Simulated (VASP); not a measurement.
A run of VASP 6.6.1:

INCAR

```
SYSTEM = SnO2
ALGO = Normal
EDIFF = 1E-8
ENCUT = 520
GGA = PE
ISIF = 2
ISMEAR = -1
LASPH = .True.
LCHARG = .False.
LEFG = .True.
LREAL = .False.
LWAVE = .False.
NBANDS = 20
NELM = 100
PREC = Accurate
SIGMA = 0.05
```

KPOINTS

```
k-points
0
Gamma
  9 6 5
  0 0 0
```

Contents of POSCAR:

```
SnO2
1.0
    3.0232700000      0.0000000000      0.0000000000
    0.0000000000      4.9646800000      0.0000000000
    0.0000000000      0.0000000000      5.9769600000
Sn O
1 2
Direct
    0.5000000000      0.5000000000      0.0000000000
    0.0000000000      0.5000000000      0.7757200000
    0.0000000000      0.5000000000      0.2242800000
```

Potentials or basis: VASP PAW PBE potentials, release 64 (Sn_d, O).

The run is started by

```console
$ cat potpaw_PBE.64/Sn_d/POTCAR potpaw_PBE.64/O/POTCAR > POTCAR
$ mpirun -np 1 vasp_std > vasp.out
```

Hardware: 1 thread of Oxide Virtual Turin-like Processor, on a shared host.

Estimate the wall time of this run.

Wall time 2.3 min on 1 thread of Oxide Virtual Turin-like Processor (shared host), peak memory 0.23 GiB. Counts: scf iterations 18, k points 60.
